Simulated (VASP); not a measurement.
## CoW3: single point with r2SCAN

CoW3:

```
W Co
1.0
     0.00000    3.07208    3.07208
     3.07208    0.00000    3.07208
     3.07208    3.07208    0.00000
W Co
3 1
Direct
  0.25000 0.25000 0.25000
  0.75000 0.75000 0.75000
  0.50000 0.50000 0.50000
  0.00000 0.00000 0.00000
```

```yaml
Program: VASP 6.6.1
Task: single point
Functional: r2SCAN
Potentials_or_basis: VASP PAW PBE potentials, release 64 (W_sv, Co)
Cutoff: 520 eV
k_mesh: 12 × 12 × 12
Occupations: gaussian, width 0.1 eV
Spin: no spin polarisation
```

| Item | Value |
| --- | --- |
| Pressure | 3.3 GPa |
| Band gap on the k mesh | zero (an odd number of electrons rules out a gap without spin polarisation) |

Levels at points of the mesh, in eV from the Fermi level:
```tsv
k point	band 22	band 23	band 24	band 25	band 26	band 27	band 28	band 29	band 30	band 31
(0.00, 0.00, 0.00)	-1.56	-1.56	-1.56	-0.33	-0.33	3.55	3.55	3.71	3.71	3.71
(0.50, 0.00, 0.00)	-2.98	-2.70	-2.70	0.21	0.21	1.05	1.05	1.42	3.08	3.08
(0.50, 0.50, 0.00)	-1.31	-0.70	-0.64	-0.64	-0.33	0.75	0.75	1.12	1.93	2.59
```

Run time: 4.4 min on 1 thread of Intel(R) Xeon(R) Platinum 8488C (Sapphire Rapids), with other jobs on the host, peak memory 0.27 GiB.

Caveat: the cell stands under pressure; the PAW data sets were made with another functional, which shifts forces and pressure a little; spin-orbit coupling is left out, which moves the levels of the heavy elements; the run has no spin polarisation. Spin polarisation is off, so any magnetic state and its effect on volume and gap are missing.
